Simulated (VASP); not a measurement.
## Li: single point with r2SCAN

The system is Li.

```
CELL_PARAMETERS angstrom
-2.13338 1.75866 1.57085
1.75866 -2.13338 1.57085
3.97927 3.97927 -2.25716
ATOMIC_POSITIONS crystal
Li 0.95816 0.04184 0.00000
Li 0.79184 0.20816 0.50000
```

This isn't the form of Li at room conditions, which is bcc.

- Program: VASP 6.6.1
- Task: single point
- Functional: r2SCAN
- Potentials or basis: VASP PAW PBE potentials, release 64 (Li_sv)
- Cutoff: 520 eV
- k mesh: 15 × 15 × 7
- Occupations: fermi-dirac, width 0.1 eV
- Spin: no spin polarisation
- Dipole correction: no
- Further INCAR settings: ALGO = Normal; EDIFF = 1e-06; NBANDS = 10

```json
{
  "Band gap on the k mesh": "zero (bands 3 and 4 overlap by 4.62 eV)"
}
```

Levels at points of the mesh, in eV from the Fermi level:
| k point | band 1 | band 2 | band 3 | band 4 | band 5 | band 6 |
| --- | --- | --- | --- | --- | --- | --- |
| (0.00, 0.00, 0.00) | -48.34 | -48.33 | -3.67 | 0.06 | 2.88 | 12.74 |

It took 11 min on 1 thread of Intel(R) Xeon(R) Platinum 8259CL CPU @ 2.50GHz (Skylake/Cascade Lake), with other jobs on the host, peak memory 0.27 GiB.
